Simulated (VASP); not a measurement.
Sr: single point with PBEsol

Sr:

```
Sr
1.0
    -2.32800    2.32800    2.32800
     2.32800   -2.32800    2.32800
     2.32800    2.32800   -2.32800
Sr
1
Direct
  0.00000 0.00000 0.00000
```

This cell differs from its parent crystal: strain -0.040 along x and y, -0.040 along z.

```
Program             : VASP 6.6.1
Task                : single point
Functional          : PBEsol
Potentials or basis : VASP PAW PBE potentials, release 64 (Sr_sv)
Cutoff              : 500 eV
k mesh              : 14 × 14 × 14
Occupations         : gaussian, width 0.15 eV
Spin                : no spin polarisation
```

```yaml
Pressure: 0.2 GPa
Band_gap_on_the_k_mesh: zero (bands 5 and 6 overlap by 0.55 eV)
```

Levels at points of the mesh, in eV from the Fermi level:
```tsv
k point	band 2	band 3	band 4	band 5	band 6	band 7	band 8	band 9
(0.00, 0.00, 0.00)	-18.22	-18.22	-18.22	-3.76	2.48	2.48	2.48	3.93
(0.50, 0.00, 0.00)	-18.50	-18.31	-18.22	-1.05	0.39	1.22	3.77	4.48
(0.50, 0.50, 0.50)	-18.42	-18.42	-18.42	-0.23	-0.23	3.99	3.99	3.99
```

Wall time 75 s on 1 thread of Intel Xeon 8481C (shared host), peak memory 0.2 GiB.

Caveat: the cell differs from its parent crystal (strain -0.040 along x and y, -0.040 along z); the PAW data sets were made with another functional, which shifts forces and pressure a little.
